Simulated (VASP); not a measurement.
Crystal: GaB3Sb4.

```
B Sb Ga
1.0
    -2.67766    2.67766    5.35533
     2.67766   -2.67766    5.35533
     2.67766    2.67766   -5.35533
B Sb Ga
3 4 1
Direct
  0.75000 0.25000 0.50000
  0.50000 0.50000 0.00000
  0.25000 0.75000 0.50000
  0.12500 0.62500 0.00000
  0.87500 0.87500 0.50000
  0.62500 0.12500 0.00000
  0.37500 0.37500 0.50000
  0.00000 0.00000 0.00000
```

| Property | Result |
| --- | --- |
| Program | VASP 6.6.1 |
| Task | relaxation of cell and atoms |
| Functional | PBE |
| Potentials or basis | VASP PAW PBE potentials, release 64 (B, Sb, Ga_d) |
| Cutoff | 500 eV |
| k mesh | 6 × 6 × 6 |
| Occupations | fermi-dirac, width 0.02 eV |
| Spin | no spin polarisation |

At the start: pressure 11.3 GPa; volume 19.20 Å³/atom.

Where does the relaxation end?

Over 12 steps the energy falls by 226.3 meV/atom and the volume is 20.90 Å³/atom (+8.8 %); space group I-42m (No. 121, to 0.1 Å) before and after.

Step by step:
```
step  energy change (eV)  largest force (eV/Å)  pressure (GPa)  volume (Å³)
   1              0.0000                4.2024           11.31       153.59
   2             -1.3453                0.5233           -6.63       185.71
   3             -1.6539                0.7360           -2.83       174.28
   4             -1.6541                0.7745           -2.65       173.85
   5             -1.7989                0.2723            0.08       167.04
   6             -1.8022                0.1947            0.63       165.89
   7             -1.8099                0.0363            0.02       167.10
   8             -1.8099                0.0345           -0.03       167.18
   9             -1.8102                0.0082            0.01       167.12
  10             -1.8102                0.0062            0.02       167.10
  11             -1.8102                0.0065            0.02       167.10
  12             -1.8102                0.0020           -0.01       167.16
```

Final structure:
```
B Sb Ga
1.0
    -2.76011    2.76011    5.48571
     2.76011   -2.76011    5.48571
     2.76011    2.76011   -5.48571
B Sb Ga
3 4 1
Direct
  0.75000 0.25000 0.50000
  0.50000 0.50000 0.00000
  0.25000 0.75000 0.50000
  0.13981 0.59479 0.00000
  0.86019 0.86019 0.45498
  0.59479 0.13981 0.00000
  0.40521 0.40521 0.54502
  0.00000 0.00000 0.00000
```

Run time: the PBE cell relaxation behind this (8 atoms in its input) took 23 min of wall time on one MPI rank of virtual AMD Turin. Command: `mpirun -np 1 vasp_std > vasp.out`. The host was shared with other jobs, which can slow a run.
